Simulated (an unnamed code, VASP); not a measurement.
## Al2Cu in VASP and in the unnamed code

```
Al Cu
1.0
    -2.96633    2.96633    2.39246
     2.96633   -2.96633    2.39246
     2.96633    2.96633   -2.39246
Al Cu
4 2
Direct
  0.34042 0.15958 0.50000
  0.15958 0.65958 0.81917
  0.84042 0.34042 0.18083
  0.65958 0.84042 0.50000
  0.75000 0.75000 0.00000
  0.25000 0.25000 0.00000
```

Alike in both runs: functional LDA; k mesh 10 × 10 × 10; occupations gaussian, width 0.1 eV; no spin polarisation.

The unnamed code relaxed the structure, and its values are those at the end. VASP's run is a single point on that final structure, the one shown.

```csv
,VASP,unnamed code
version,VASP 6.6.1,unnamed code
potentials or method,"VASP PAW LDA potentials, release 64 (Al, Cu)","scalar-relativistic, plane waves, PAW"
plane-wave cutoff (eV),520,420
valence electrons in the cell,34,50
```

|  | VASP | unnamed code | unnamed code less VASP |
| --- | --- | --- | --- |
| gap on the k mesh at the Fermi level (eV) | none | none | - |
| pressure (GPa) | 0.4 | 0.0 | -0.44 |

The unnamed code warns that its potentials were made for another functional, while VASP's fit it. LDA's correlation is that of Perdew and Zunger in VASP and of Perdew and Wang (1992) in the unnamed code. A gap of «none» marks a metal or a gap that the smearing closes. VASP's potentials hold 34 valence electrons a cell and the unnamed code's 50, so a difference there can come from the potentials and not from the codes.

Cost of the runs:

|  | VASP | unnamed code |
| --- | --- | --- |
| wall time | not given | 13 s |
| run on | 1 core | 4 threads |
| processor | Intel Xeon 8259CL | Intel Xeon 6975P-C (Granite Rapids) |
| launch command | `mpirun -np 1 vasp_std > vasp.out` | `dft run input.yaml --threads 4 --pin off --max-ram 10240MiB --backend cpu --events-out ev --progress --plain --runs-dir out` |

Each time is that of a single run on a host shared with other jobs, which can slow it. The unnamed code's time covers its whole relaxation, of 5 steps. The unnamed code was a development build. These times show the scale of the cost.
